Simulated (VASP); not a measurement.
Runs of VASP 6.6.1 on BaBr. The structure is that of space group F-43m (No. 216), or close to it. The cells are those of the table. The cell was generated, and may not be a known phase.

```csv
task,cell,k mesh,gap on the mesh (eV),pressure (GPa)
relaxation of cell and atoms,"relaxed from a = 5.025 Å, angles 60.0°, 2 atoms",4 × 4 × 4,none,-0.1
single point,"a = 5.326 Å, angles 60.0°, 2 atoms",14 × 14 × 14,none,0.2
single point,"a = 5.025 Å, angles 60.0°, 2 atoms",4 × 4 × 4,none,(a)
single point,"a = 5.326 Å, angles 60.0°, 2 atoms",4 × 4 × 4,none,0.4
```

Alike in all rows: level PBE; potentials or basis VASP PAW PBE potentials, release 64 (Ba_sv, Br); no spin polarisation; cutoff (eV) 500; smearing gaussian 0.1 eV.

**Question.** Fill in the values left out.

**Answer.** (a) 4.5.

Caveats: some runs use coarse meshes; spin-orbit coupling is left out, which moves the levels of the heavy elements; an odd number of electrons without spin polarisation forces a metal; a magnetic or distorted state may lie lower.

A k mesh can miss the band edges, and the runs leave out spin-orbit coupling on Ba, Br.

A gap of «none» marks levels without a gap at the run's occupations.

Wall-clock times with 2 atoms in the input: PBE single point (3 runs), 16 s to 4.2 min each; PBE cell relaxation, 40 s. They ran on one MPI rank of AMD EPYC (Zen 3) or Intel Xeon 8481C. Launch command: `mpirun -np 1 vasp_std > vasp.out`. The times give a sense of scale, and aren't a controlled comparison. The hosts were shared, so the times are rough.
